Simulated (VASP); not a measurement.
Input of a VASP 6.6.1 run:

File INCAR:

```
PREC     = Accurate       # precision mode
ENCUT    = 520            # plane-wave cutoff, eV
EDIFF    = 1E-7           # SCF threshold, eV
ISMEAR   = 0              # smearing method
SIGMA    = 0.04           # smearing width, eV
LREAL    = F              # projectors in reciprocal space
LASPH    = T              # aspherical terms in the spheres
NELM     = 120            # most SCF steps
ALGO     = Normal         # electronic algorithm
ISIF     = 2              # what is computed and relaxed
LWAVE    = F              # write WAVECAR
LCHARG   = F              # write CHGCAR
LDIPOL   = T            
IDIPOL   = 3            
DIPOL    = 0.5 0.5 0.500
GGA      = PE             # functional
IVDW     = 12             # dispersion correction
IBRION   = 2              # ionic algorithm
NSW      = 90             # ionic steps
EDIFFG   = -0.006         # ionic threshold
GGA_COMPAT= F            
NELMIN   = 4            
NELMDL   = -8
```

KPOINTS

```
Automatic mesh
0
Gamma
  12 12 1
```

POSCAR

```
GaSiCN
1.0
    3.1488880232      0.0000000000      0.0000000000
   -1.5744440116      2.7270170295      0.0000000000
    0.0000000000      0.0000000000     18.2000000000
Ga N Si C
1 1 1 1
Selective dynamics
Direct
    0.3333330000      0.6666670000      0.4120879121  F F T
    0.6666670000      0.3333330000      0.4120879121  T T T
    0.0000000000      0.0000000000      0.5879120879  F F T
    0.6666670000      0.3333330000      0.5879120879  T T T
```

Potentials or basis: VASP PAW PBE potentials, release 64 (Ga_d, N, Si, C).

Command:

```sh
$ cat potpaw_PBE.64/Ga_d/POTCAR potpaw_PBE.64/N/POTCAR potpaw_PBE.64/Si/POTCAR potpaw_PBE.64/C/POTCAR > POTCAR
$ mpirun -np 1 vasp_std > vasp.out
```

Task: What does it give for the energy gained by relaxing?

Result: 32.2 meV/atom.

Task: Predict the dispersion energy per atom.

Result: -0.143 eV.

Task: Predict the band gap on the k mesh.

Result: 2.07 eV (least direct gap 2.19 eV).

Step by step:
| step | energy change (eV) | largest force on free atoms (eV/Å) | pressure (GPa) |
| --- | --- | --- | --- |
| 1 | 0.0000 | 0.3392 | 0.33 |
| 2 | -0.0139 | 0.2940 | 0.29 |
| 3 | -0.0485 | 0.2148 | 0.19 |
| 4 | -0.0905 | 0.2607 | 0.02 |
| 5 | -0.1006 | 0.4277 | -0.24 |
| 6 | -0.1222 | 0.2003 | -0.17 |
| 7 | -0.1282 | 0.0198 | -0.15 |
| 8 | -0.1282 | 0.0270 | -0.15 |
| 9 | -0.1283 | 0.0223 | -0.15 |
| 10 | -0.1285 | 0.0074 | -0.14 |
| 11 | -0.1285 | 0.0226 | -0.14 |
| 12 | -0.1286 | 0.0139 | -0.14 |
| 13 | -0.1286 | 0.0133 | -0.14 |
| 14 | -0.1286 | 0.0082 | -0.14 |
| 15 | -0.1286 | 0.0077 | -0.14 |
| 16 | -0.1286 | 0.0017 | -0.14 |

Run time: the PBE+D3(BJ) relaxation behind this (4 atoms in its input) took 20 min of wall time on one MPI rank of virtual AMD Turin. The host was shared, so the time is rough.
